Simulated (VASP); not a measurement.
The system is GaP.

```
Ga P
1.0
     1.94228    1.12138    6.43505
    -1.94228    1.12138    6.43505
     0.00000   -2.24275    6.43505
Ga P
2 2
Direct
  0.43558 0.43558 0.43558
  0.56442 0.56442 0.56442
  0.05751 0.05751 0.05751
  0.94249 0.94249 0.94249
```

- Program: VASP 6.6.1
- Task: relaxation of cell and atoms
- Functional: PBEsol
- Potentials or basis: VASP PAW PBE potentials, release 64 (Ga_d, P)
- Cutoff: 600 eV
- k mesh: 12 × 12 × 12
- Occupations: gaussian, width 0.02 eV
- Spin: no spin polarisation

At the start: pressure -2.9 GPa; volume 21.02 Å³/atom.

Problem. How do energy, volume and symmetry change on relaxing?

Solution. Over 10 steps the energy falls by 8.1 meV/atom and the volume is 20.18 Å³/atom (-4.0 %); space group R-3m (No. 166, to 0.1 Å) before and after.

Step by step:
```
step  energy change (eV)  largest force (eV/Å)  pressure (GPa)  volume (Å³)
   1              0.0000                0.0347           -2.91        84.09
   2             -0.0268                0.1259            1.27        79.53
   3             -0.0315                0.1007           -0.02        80.76
   4             -0.0315                0.1020            0.14        80.69
   5             -0.0321                0.0457            0.09        80.62
   6             -0.0322                0.0476            0.06        80.63
   7             -0.0322                0.0498            0.06        80.64
   8             -0.0323                0.0023           -0.05        80.71
   9             -0.0323                0.0057            0.06        80.70
  10             -0.0323                0.0015            0.01        80.70
```

Final structure:
```cif
data_structure
_symmetry_space_group_name_H-M 'P 1'
_symmetry_Int_Tables_number 1
_cell_length_a 6.7298
_cell_length_b 6.7298
_cell_length_c 6.7298
_cell_angle_alpha 33.055
_cell_angle_beta 33.055
_cell_angle_gamma 33.055
_cell_volume 80.70
loop_
_atom_site_label
_atom_site_type_symbol
_atom_site_fract_x
_atom_site_fract_y
_atom_site_fract_z
_atom_site_occupancy
Ga1 Ga 0.43580 0.43580 0.43580 1
Ga2 Ga 0.56420 0.56420 0.56420 1
P1 P 0.05778 0.05778 0.05778 1
P2 P 0.94222 0.94222 0.94222 1
```

Caveat: semilocal functionals underestimate gaps, and a narrow one can read as zero; the PAW data sets were made with another functional, which shifts forces and pressure a little.

Cost: the PBEsol cell relaxation behind this (4 atoms in its input) needed 1.8 h (wall time) on one MPI rank of virtual AMD Turin. The command was `mpirun -np 1 vasp_std > vasp.out`. The host was shared, so the time is rough.
